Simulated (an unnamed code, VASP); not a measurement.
Given: the input of a run of VASP 6.6.1 on AgI.

Contents of INCAR:

```
ALGO = Normal
EDIFF = 1E-6
ENCUT = 500
GGA = CA
GGA_COMPAT = F
ISIF = 2
ISMEAR = -1
LASPH = T
LCHARG = T
LELF = T
LREAL = F
LVHAR = T
LWAVE = F
NBANDS = 26
NELM = 120
PREC = Accurate
SIGMA = 0.05
```

The input KPOINTS:

```
k-points
0
Gamma
  7 7 4
```

The input POSCAR:

```
AgI
1.0
    4.6800228549      0.0000000000      0.0000000000
   -2.3400114275      4.0530186827      0.0000000000
    0.0000000000      0.0000000000      7.6674884246
I Ag
2 2
Direct
    0.3333333333      0.6666666667      0.5000000000
    0.6666666667      0.3333333333      0.0000000000
    0.3333333333      0.6666666667      0.1300000000
    0.6666666667      0.3333333333      0.6300000000
```

Potentials or basis: VASP PAW LDA potentials, release 64 (I, Ag).

The run is started by

```console
$ cat potpaw_LDA.64/I/POTCAR potpaw_LDA.64/Ag/POTCAR > POTCAR
$ mpirun -np 1 vasp_std > vasp.out
```

Q: Translate it to the unnamed code. Potentials there: all-electron LAPW, scalar-relativistic.

A: As run (the cutoff follows the program's own potentials):

input.yaml

```yaml
crystal:
  lattice:
    - [4.6800228549, 0.0, 0.0]
    - [-2.3400114275, 4.0530186827, 0.0]
    - [0.0, 0.0, 7.6674884246]
  atoms:
    - { symbol: I, position: [0.3333333333, 0.6666666667, 0.5] }
    - { symbol: I, position: [0.6666666667, 0.3333333333, 0.0] }
    - { symbol: Ag, position: [0.3333333333, 0.6666666667, 0.13] }
    - { symbol: Ag, position: [0.6666666667, 0.3333333333, 0.63] }
kpoints:
  mp_grid: { grid: [7, 7, 4] }
scf:
  occupations: { method: fermi_dirac, width: 0.05 }
hamiltonian:
  xc: lda
  pseudopotentials: { kind: all_electron, lapw: { basis_error: 0.002 } }
output:
  forces: true
  stress: true
  eigenvalues: true
```

Potentials or basis: all-electron LAPW, scalar-relativistic.

Run with:

```sh
$ dft run input.yaml --threads 2 --pin off --max-ram 6144MiB --backend cpu --events-out ev --progress --plain --runs-dir out
```

Both were run:

|  | VASP | unnamed code | unnamed code less VASP |
| --- | --- | --- | --- |
| gap on the k mesh at the Fermi level (eV) | 1.12 | 1.09 | -0.034 |
| least direct gap on the mesh (eV) | 1.12 | 1.09 | -0.034 |
| pressure (GPa) | -3.8 | -3.8 | +0.01 |
| traceless stress, the component that is largest in VASP (GPa) | 0.11 | 0.11 | -0.002 |
| rms of the force components (eV/Å) | 0.034 | 0.034 | -0.0002 |

LDA's correlation is that of Perdew and Zunger in VASP and of Perdew and Wang (1992) in the unnamed code. Atom by atom the forces differ by 0.000 eV/Å (rms over components). The unnamed code ran all-electron here, and VASP with PAW potentials.

Neither program's run includes spin-orbit coupling.

Cost of the runs:

|  | VASP | unnamed code |
| --- | --- | --- |
| wall time | not given | 30 s |
| run on | 1 core | 2 threads |
| processor | Intel Xeon 8259CL | Arm Neoverse V2 |
| launch command | `mpirun -np 1 vasp_std > vasp.out` | `dft run input.yaml --threads 2 --pin off --max-ram 6144MiB --backend cpu --events-out ev --progress --plain --runs-dir out` |

Each run was timed once on a shared host, so it is rough. A run may also have computed things that aren't shown. The unnamed code was a development build.
